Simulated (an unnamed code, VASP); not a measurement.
## Two plane-wave programs on SrO

```
CELL_PARAMETERS angstrom
6.24222 0.00017 -0.00003
0.00017 6.19776 -0.00002
-0.00003 -0.00002 7.14648
ATOMIC_POSITIONS crystal
Sr 0.99653 0.08263 0.12329
Sr 0.99652 0.08263 0.62330
Sr 0.99652 0.58262 0.87329
Sr 0.99652 0.58262 0.37331
Sr 0.49653 0.91594 0.87331
Sr 0.49652 0.91593 0.37330
Sr 0.49653 0.41593 0.12330
Sr 0.49652 0.41593 0.62329
O 0.24652 0.24927 0.37330
O 0.24652 0.24928 0.87329
O 0.24652 0.74928 0.12332
O 0.24653 0.74928 0.62329
O 0.74653 0.24928 0.37330
O 0.74653 0.24928 0.87328
O 0.74653 0.74928 0.12331
O 0.74652 0.74929 0.62329
```

Change from the starting cell: atoms moved at random (sigma 0.05 Å), then relaxed.

Alike in both runs: functional PBE; k mesh 4 × 4 × 4; occupations gaussian, width 0.05 eV; no spin polarisation.

The unnamed code relaxed the structure, and its values are those at the end. VASP's run is a single point on that final structure, the one shown.

```csv
,VASP,unnamed code
version,VASP 6.6.1,unnamed code
potentials or method,"VASP PAW PBE potentials, release 64 (Sr_sv, O)","scalar-relativistic, plane waves, PAW"
plane-wave cutoff (eV),520,420
valence electrons in the cell,128,128
```

```csv
,VASP,unnamed code,unnamed code less VASP
gap on the k mesh at the Fermi level (eV),2.97,2.98,+0.004
least direct gap on the mesh (eV),2.97,2.98,+0.004
pressure (GPa),0.6,0.1,-0.51
```

Cost of the runs:

|  | unnamed code | VASP |
| --- | --- | --- |
| wall time | 11 min | not given |
| run on | 2 threads | 1 core |
| processor | Arm Neoverse V2 | Intel Xeon Platinum 8559C (Emerald Rapids) |
| launch command | `dft run input.yaml --threads 2 --pin off --max-ram 2662MiB --backend cpu --events-out ev --progress --plain --runs-dir out` | `mpirun -np 1 vasp_std > vasp.out` |

Each run was timed once on a shared host, so it is rough. The unnamed code's time covers its whole relaxation, of 17 steps. The unnamed code was a development build.
